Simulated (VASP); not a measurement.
Runs of VASP 6.6.1 on CaF2. The structure is that of space group Fm-3m (No. 225), or close to it. The cells are those of the table. 

```tsv
cell	gap on the mesh (eV)	pressure (GPa)
a = 3.810 Å, angles 60.0°, 3 atoms	(a)	6.4
a = 3.836 Å, angles 60.0°, 3 atoms	7.40	4.3
a = 3.913 Å, angles 60.0°, 3 atoms	(b)	-0.8
a = 3.783 Å, angles 60.0°, 3 atoms	7.66	8.7
a = 3.938 Å, angles 60.0°, 3 atoms	6.94	(c)
```

Alike in all rows: task single point; level PBE; potentials or basis VASP PAW PBE potentials, release 64 (Ca_sv, F); no spin polarisation; k mesh 6 × 6 × 6; cutoff (eV) 600; smearing gaussian 0.01 eV.

Task: Estimate the missing entries.

Result: (a) 7.53; (b) 7.05; (c) -2.1.

Caveats: the cell stands under pressure (at least some runs).

A k mesh can miss the band edges.

Cost: 5 timed runs behind this (PBE single point; inputs of 3 atoms) took 17 to 22 s of wall time each (median 17 s), on one MPI rank of Intel Xeon 8259CL. Launch command: `mpirun -np 1 vasp_std > vasp.out`. The hosts were shared with other jobs.
